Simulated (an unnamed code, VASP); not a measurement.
**Ta: VASP beside the unnamed code**

Contents of POSCAR:

```
Ta
1.0
   -1.6522866616      1.5861951951      1.6522866616
    1.6522866616     -1.5861951951      1.6522866616
    1.6522866616      1.5861951951     -1.6522866616
Ta
1
Direct
    0.0000000000      0.0000000000      0.0000000000
```

The input INCAR.step1:

```
SYSTEM = Ta
ALGO = Normal
EDIFF = 1E-4
ENCUT = 520
GGA = PE
ISMEAR = 0
LASPH = .True.
LCHARG = .False.
LREAL = .False.
LWAVE = .True.
NBANDS = 12
NELM = 60
PREC = Accurate
SIGMA = 0.15
```

File INCAR.step2:

```
SYSTEM = Ta
ALGO = Normal
EDIFF = 1E-6
ENCUT = 520
ISIF = 2
ISMEAR = 0
ISTART = 1
LASPH = .True.
LCHARG = .False.
LMIXTAU = .True.
LREAL = .False.
LWAVE = .False.
METAGGA = R2SCAN
NBANDS = 12
NELM = 60
PREC = Accurate
SIGMA = 0.15
```

The input KPOINTS:

```
k-points
0
Gamma
  26 26 26
  0 0 0
```

Input for the unnamed code:

```yaml
crystal:
  lattice:
    - [-1.6522866616, 1.5861951951, 1.6522866616]
    - [1.6522866616, -1.5861951951, 1.6522866616]
    - [1.6522866616, 1.5861951951, -1.6522866616]
  atoms:
    - { symbol: Ta, position: [0.0, 0.0, 0.0] }
basis:
  ecutwfc: 500
kpoints:
  mp_grid: { grid: [26, 26, 26] }
hamiltonian:
  xc: r2scan
scf:
  occupations: { method: gaussian, width: 0.15 }
output:
  forces: true
  stress: true
  eigenvalues: true
```

Change from the starting cell: strain -0.0400 x Voigt [0, 1, 0, 0, 0, 0], atoms carried along.

Alike in both runs: task single point; functional r2SCAN; k mesh 26 × 26 × 26; occupations gaussian, width 0.15 eV; no spin polarisation.

|  | VASP | unnamed code |
| --- | --- | --- |
| version | VASP 6.6.1 | unnamed code |
| potentials or method | VASP PAW PBE potentials, release 64 (Ta_pv) | scalar-relativistic, plane waves, PAW |
| plane-wave cutoff (eV) | 520 | 500 |
| valence electrons in the cell | 11 | 13 |

VASP gave:

```
gap on the k mesh at the Fermi level (eV)                     : none
pressure (GPa)                                                : 10.1
traceless stress, the component that is largest in VASP (GPa) : 3.38
```

Problem. What did the unnamed code give for the same quantities?

Solution. gap on the k mesh at the Fermi level (eV): none; pressure (GPa): 9.3; traceless stress, the component that is largest in VASP (GPa): 3.40.

VASP's potentials were made for PBE, not for r2SCAN. A gap of «none» marks a metal or a gap that the smearing closes. VASP's potentials hold 11 valence electrons a cell and the unnamed code's 13, so a difference there can come from the potentials and not from the codes.

Neither program's run includes spin-orbit coupling.

Run times:

- unnamed code: 18 s of wall time on 1 thread of an Intel Xeon Platinum 8488C (Sapphire Rapids), started by `dft run input.yaml --threads 1 --pin off --max-ram 2560MiB --backend cpu --events-out ev --progress --plain --runs-dir out`.

Each time is that of a single run on a host shared with other jobs, which can slow it. A time includes anything else that the run computed. The unnamed code was a development build.
